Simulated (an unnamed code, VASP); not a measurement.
ZnO: VASP beside the unnamed code

The input INCAR:

```
SYSTEM = ZnO
ALGO = Normal ; EDIFF = 1E-6
ENCUT = 600 ; GGA = PS
GGA_COMPAT = .False. ; ISIF = 2
ISMEAR = 0 ; LASPH = .True.
LCHARG = .False. ; LREAL = .False.
LWAVE = .False. ; NBANDS = 16
NELM = 120 ; PREC = Accurate
SIGMA = 0.05
```

The input KPOINTS:

```
k-points
0
Gamma
  14 14 14
  0 0 0
```

POSCAR

```
ZnO
1.0
    0.0000000000      2.1779028238      2.1779028238
    2.1779028238      0.0000000000      2.1779028238
    2.1779028238      2.1779028238      0.0000000000
Zn O
1 1
Direct
    0.0000000000      0.0000000000      0.0000000000
    0.5000000000      0.5000000000      0.5000000000
```

Input for the unnamed code:

```yaml
crystal:
  lattice:
    - [0.0, 2.1779028238, 2.1779028238]
    - [2.1779028238, 0.0, 2.1779028238]
    - [2.1779028238, 2.1779028238, 0.0]
  atoms:
    - { symbol: Zn, position: [0.0, 0.0, 0.0] }
    - { symbol: O, position: [0.5, 0.5, 0.5] }
basis:
  ecutwfc: 420
kpoints:
  mp_grid: { grid: [14, 14, 14] }
hamiltonian:
  xc: pbesol
scf:
  occupations: { method: gaussian, width: 0.05 }
output:
  forces: true
  stress: true
  eigenvalues: true
  populations: true
  write_density: true
  write_potential: true
  elf: true
  volumetric_format: npy
```

Alike in both runs: task single point; functional PBEsol; k mesh 14 × 14 × 14; occupations gaussian, width 0.05 eV; no spin polarisation.

|  | VASP | unnamed code |
| --- | --- | --- |
| version | VASP 6.6.1 | unnamed code |
| potentials or method | VASP PAW PBE potentials, release 64 (Zn, O), cutoff 600 eV | scalar-relativistic, plane waves, PAW |
| valence electrons in the cell | 18 | 18 |

|  | VASP | unnamed code | unnamed code less VASP |
| --- | --- | --- | --- |
| gap on the k mesh at the Fermi level (eV) | 0.56 | 0.59 | +0.029 |
| least direct gap on the mesh (eV) | 1.76 | 1.79 | +0.028 |
| pressure (GPa) | -9.6 | -10.3 | -0.70 |

VASP's potentials were made for PBE, not for PBEsol.

Run times:

|  | VASP | unnamed code |
| --- | --- | --- |
| wall time | not given | 5.3 s |
| run on | 1 core | 1 thread |
| processor | Intel Xeon Platinum 8488C (Sapphire Rapids) | not recorded |
| launch command | `mpirun -np 1 vasp_std > vasp.out` | `dft run input.yaml --threads 1 --pin off --max-ram 1331MiB --backend cpu --events-out ev --progress --plain --runs-dir out` |

Each time is that of a single run on a shared host, so it is rough. A time includes anything else that the run computed. The unnamed code was a development build. These times show the scale of the cost.
